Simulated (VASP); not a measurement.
Input of a VASP 6.6.1 run:

Contents of INCAR:

```
SYSTEM = Ga34SiN36
PREC = Accurate ; ENCUT = 520
EDIFF = 1E-6 ; ISMEAR = 0
SIGMA = 0.01 ; LREAL = Auto
LASPH = .True. ; NELM = 120
ALGO = Normal ; ISIF = 2
LWAVE = .False. ; LCHARG = .False.
GGA = PE ; NBANDS = 354
NELECT = 628.0 ; GGA_COMPAT = .False.
ISYM = -1
```

Contents of KPOINTS:

```
explicit points
1
Reciprocal
  0.25000000   0.25000000   0.25000000 1
```

Contents of POSCAR:

```
Ga34SiN36
1.0
    9.6558640382      0.0000000010      0.0000000000
   -4.8279320182      8.3622235510      0.0000000000
    0.0000000000      0.0000000000     10.4870679900
Ga N Si
34 36 1
Direct
    0.2255051292      0.1133796811      0.2512835081
    0.1167871865      0.2292380430      0.4947802131
    0.2241098852      0.1132213423      0.7478790622
    0.1123545667      0.2249296006      0.9993611707
    0.1167315297      0.5544685336      0.4947720054
    0.2298087634      0.4479356955      0.7456714773
    0.1121371026      0.5545434861      0.9993601924
    0.2252250049      0.7780943719      0.2513172772
    0.1115267648      0.8894065121      0.4995467041
    0.2239695429      0.7768918392      0.7478573641
    0.1110797324      0.8891270711      0.9993142363
    0.5550387856      0.1102704867      0.2536707237
    0.4487878058      0.2301730737      0.4991291780
    0.5562865533      0.1110290975      0.7484982456
    0.4457128435      0.2231566263      1.0002552071
    0.5522306034      0.4430165229      0.2573661913
    0.5542330255      0.4477464537      0.7471633643
    0.4418717619      0.5543794451      0.9970821274
    0.5522034752      0.7748547234      0.2573320506
    0.4484540932      0.8857360119      0.4991303777
    0.5540374875      0.7722228112      0.7472103822
    0.4455794124      0.8895208347      1.0002785699
    0.8886686625      0.1110047244      0.2540488951
    0.7782969842      0.2222976679      0.4980779520
    0.8913900431      0.1115894044      0.7475109576
    0.7782694968      0.2225038290      0.9999379346
    0.8886746700      0.4431664547      0.2540507593
    0.7712682634      0.5534538279      0.4987216723
    0.8913896553      0.4454653165      0.7474711075
    0.7777162815      0.5555926318      1.0004677093
    0.8885574587      0.7770476423      0.2520472248
    0.7711904224      0.8843144387      0.4988506614
    0.8888436206      0.7773002170      0.7486653472
    0.7776348450      0.8889372841      1.0004457190
    0.2234546113      0.1113579296      0.4380898585
    0.1198542791      0.2379609271      0.1902481599
    0.2219998590      0.1118552058      0.9383814137
    0.1133336269      0.2241880960      0.6851461287
    0.1984504656      0.4327363863      0.4133031885
    0.1191573356      0.5479803014      0.1902442090
    0.2191869478      0.4432495667      0.9374554486
    0.1132708532      0.5551244025      0.6850451062
    0.2229638880      0.7789236628      0.4381440822
    0.1116829004      0.8888982218      0.1882597434
    0.2219081641      0.7771985167      0.9383206426
    0.1125748104      0.8893440581      0.6887788062
    0.5544705648      0.1106883189      0.4405035259
    0.4444428833      0.2209642325      0.1871423505
    0.5564021143      0.1116555640      0.9379211906
    0.4459365207      0.2224730085      0.6893542460
    0.5624110574      0.4387637163      0.4349143343
    0.4233890141      0.5442290761      0.1908116143
    0.5566674491      0.4441706087      0.9415045242
    0.4461226951      0.5558792014      0.7026033977
    0.5629463297      0.7922915911      0.4345141267
    0.4441991378      0.8891172876      0.1871920319
    0.5565559515      0.7794618849      0.9416262106
    0.4457813402      0.8892654257      0.6893819727
    0.8910701136      0.1108062598      0.4400304738
    0.7782145261      0.2218172530      0.1886054059
    0.8903354341      0.1118403546      0.9383498607
    0.7792612526      0.2224507066      0.6882816582
    0.8910739663      0.4468011020      0.4401919726
    0.7789920095      0.5559257169      0.1879053516
    0.8901979520      0.4451593130      0.9383565006
    0.7795128733      0.5555198404      0.6892236238
    0.8902752178      0.7783893803      0.4392110636
    0.7789129228      0.8886037985      0.1879517472
    0.8893905614      0.7780884139      0.9380032176
    0.7793257441      0.8895712294      0.6894006207
    0.2196606867      0.4431210894      0.2519989986
```

Potentials or basis: VASP PAW PBE potentials, release 64 (Ga_d, N, Si).

The run is started by

```console
$ cat potpaw_PBE.64/Ga_d/POTCAR potpaw_PBE.64/N/POTCAR potpaw_PBE.64/Si/POTCAR > POTCAR
$ mpirun -np 1 vasp_std > vasp.out
```

(1) Estimate the largest force.

Answers

(1) 0.038 eV/Å.

Caveat: the cell carries a net charge on a neutralising background, which shifts energy and pressure.

Timing: the PBE single point behind this (71 atoms in its input) needed 16 min of wall time on one MPI rank of Intel Xeon Platinum 8559C (Emerald Rapids). The host was shared with other jobs, which can slow a run.
